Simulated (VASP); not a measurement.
Wanted: the native input for a VASP 6.6.1 run.

```yaml
Task: single point
Functional: PBEsol
Potentials_or_basis: VASP PAW PBE potentials, release 64 (Si, Ge_d)
Cutoff: 410 eV
k_mesh: 6 × 4 × 2
Occupations: fermi-dirac, width 0.05 eV
Spin: no spin polarisation
Dipole_correction: no
Further_INCAR_settings: ALGO = Normal; EDIFF = 1e-06; NBANDS = 56
```

The structure of Si7Ge (an interface model) lies in POSCAR:

```
Si7Ge
1.0
    2.8377960000     -2.8377960000      0.0000000000
    0.0000000000      0.0000000000      5.6755920000
  -10.6076010000    -10.6076010000      0.0000000000
Si Ge
14 2
Direct
    0.0000000000      0.0000000000      0.4949930000
    0.0000000000      0.0000000000      0.0000000000
    0.0000000000      0.2500000000      0.3712450000
    0.0000000000      0.0000000000      0.7424890000
    0.0000000000      0.0000000000      0.2474960000
    0.0000000000      0.2500000000      0.6187410000
    0.0000000000      0.2500000000      0.1237480000
    0.5000000000      0.5000000000      0.3712450000
    0.5000000000      0.7500000000      0.7424890000
    0.5000000000      0.7500000000      0.2474960000
    0.5000000000      0.5000000000      0.6187410000
    0.5000000000      0.5000000000      0.1237480000
    0.5000000000      0.7500000000      0.4949930000
    0.5000000000      0.7500000000      0.0000000000
    0.0000000000      0.2500000000      0.8662380000
    0.5000000000      0.5000000000      0.8662380000
```

These files were run (other wordings do the same):

INCAR

```
SYSTEM = Si7Ge
PREC     = Accurate       ! precision mode
ENCUT    = 410            ! plane-wave cutoff, eV
EDIFF    = 1E-6           ! SCF threshold, eV
ISMEAR   = -1             ! smearing method
SIGMA    = 0.05           ! smearing width, eV
LREAL    = .False.        ! projectors in reciprocal space
LASPH    = .True.         ! aspherical terms in the spheres
NELM     = 120            ! most SCF steps
ALGO     = Normal         ! electronic algorithm
ISIF     = 2              ! what is computed and relaxed
LWAVE    = .False.        ! write WAVECAR
LCHARG   = .True.         ! write CHGCAR
GGA      = PS             ! functional
LELF     = .True.         ! ELF
LVHAR    = .True.       
NBANDS   = 56             ! bands
GGA_COMPAT= .False.
```

KPOINTS

```
Automatic mesh
0
Gamma
  6 4 2
  0 0 0
```

Potentials or basis: VASP PAW PBE potentials, release 64 (Si, Ge_d).

Command:

```sh
$ cat potpaw_PBE.64/Si/POTCAR potpaw_PBE.64/Ge_d/POTCAR > POTCAR
$ mpirun -np 1 vasp_std > vasp.out
```

Results of the run:

| Item | Value |
| --- | --- |
| Pressure | -3.5 GPa |
| Largest force | 0.951 eV/Å |
| Band gap on the k mesh | 0.27 eV |

Caveat: the PAW data sets were made with another functional, which shifts forces and pressure a little.

Run time: 9 min on 1 thread of Oxide Virtual Turin-like Processor, with other jobs on the host, peak memory 0.43 GiB.
